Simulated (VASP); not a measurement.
Input of a VASP 6.6.1 run:

Contents of INCAR:

```
PREC = Accurate ; ENCUT = 600
EDIFF = 1E-6 ; ISMEAR = 0
SIGMA = 0.15 ; LREAL = F
LASPH = T ; NELM = 120
ALGO = Normal ; ISIF = 2
LWAVE = F ; LCHARG = F
GGA = PE ; NBANDS = 36
GGA_COMPAT = F
```

Contents of KPOINTS:

```
Automatic mesh
0
Gamma
  3 3 3
```

Contents of POSCAR:

```
ZrNb2N3
1.0
    5.5804789829     -0.0000000036      0.0000000000
   -2.7902394883      4.8328365663      0.0000000000
    0.0000000000      0.0000000000      3.9266612888
Zr Nb N
1 2 3
Direct
    0.0000000000      0.0000000000      0.5000000000
    0.3333333333      0.6666666667      0.5000000000
    0.6666666667      0.3333333333      0.5000000000
    0.3333333333      0.6666666667      0.0000000000
    0.6666666667      0.3333333333      0.0000000000
    0.0000000000      0.0000000000      0.0000000000
```

Potentials or basis: VASP PAW PBE potentials, release 64 (Zr_sv, Nb_sv, N).

Command:

```sh
$ cat potpaw_PBE.64/Zr_sv/POTCAR potpaw_PBE.64/Nb_sv/POTCAR potpaw_PBE.64/N/POTCAR > POTCAR
$ mpirun -np 1 vasp_std > vasp.out
```

Estimate the pressure.

0.1 GPa.

What does it give for the band gap on the k mesh?

Zero (an odd number of electrons rules out a gap without spin polarisation).

Caveat: the k points lie up to 0.53 Å⁻¹ apart, too coarse for converged energies and pressures of a metal; an odd number of electrons without spin polarisation forces a metal; a magnetic or distorted state may lie lower.

Run time: the PBE single point behind this (6 atoms in its input) took 41 s of wall time on one MPI rank of Intel Xeon 8481C. The host was shared, so the time is rough.
